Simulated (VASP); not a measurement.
Write the native input for VASP 6.6.1 that does the following.

* Task: single point
* Functional: LDA
* Potentials or basis: VASP PAW LDA potentials, release 64 (Pt, Te)
* Cutoff: 500 eV
* k mesh: 14 × 14 × 14
* Occupations: fermi-dirac, width 0.05 eV
* Spin: no spin polarisation
* Dipole correction: no
* Further INCAR settings: ALGO = Normal; EDIFF = 1e-06; NBANDS = 15

The structure of TePt (zincblende type) lies in POSCAR:

```
TePt
1.0
    0.0000000000      2.8296369093      2.8296369093
    2.8296369093      0.0000000000      2.8296369093
    2.8296369093      2.8296369093      0.0000000000
Pt Te
1 1
Direct
    0.0000000000      0.0000000000      0.0000000000
    0.2500000000      0.2500000000      0.2500000000
```

These files were run (other wordings do the same):

INCAR

```
PREC = Accurate
ENCUT = 500
EDIFF = 1E-6
ISMEAR = -1
SIGMA = 0.05
LREAL = False
LASPH = True
NELM = 120
ALGO = Normal
ISIF = 2
LWAVE = False
LCHARG = False
GGA = CA
NBANDS = 15
GGA_COMPAT = False
```

KPOINTS

```
regular mesh
0
Gamma
  14 14 14
```

Potentials or basis: VASP PAW LDA potentials, release 64 (Pt, Te).

Command:

```console
$ cat potpaw_LDA.64/Pt/POTCAR potpaw_LDA.64/Te/POTCAR > POTCAR
$ mpirun -np 1 vasp_std > vasp.out
```

It gave:

```json
{"Pressure": "18.8 GPa", "Band gap on the k mesh": "zero (bands 8 and 9 overlap by 5.17 eV)"}
```

Caveat: the cell stands under pressure; spin-orbit coupling is left out, which moves the levels of the heavy elements.

It took 55 s on 1 thread of Intel Xeon 8481C, on a shared host, peak memory 0.2 GiB.
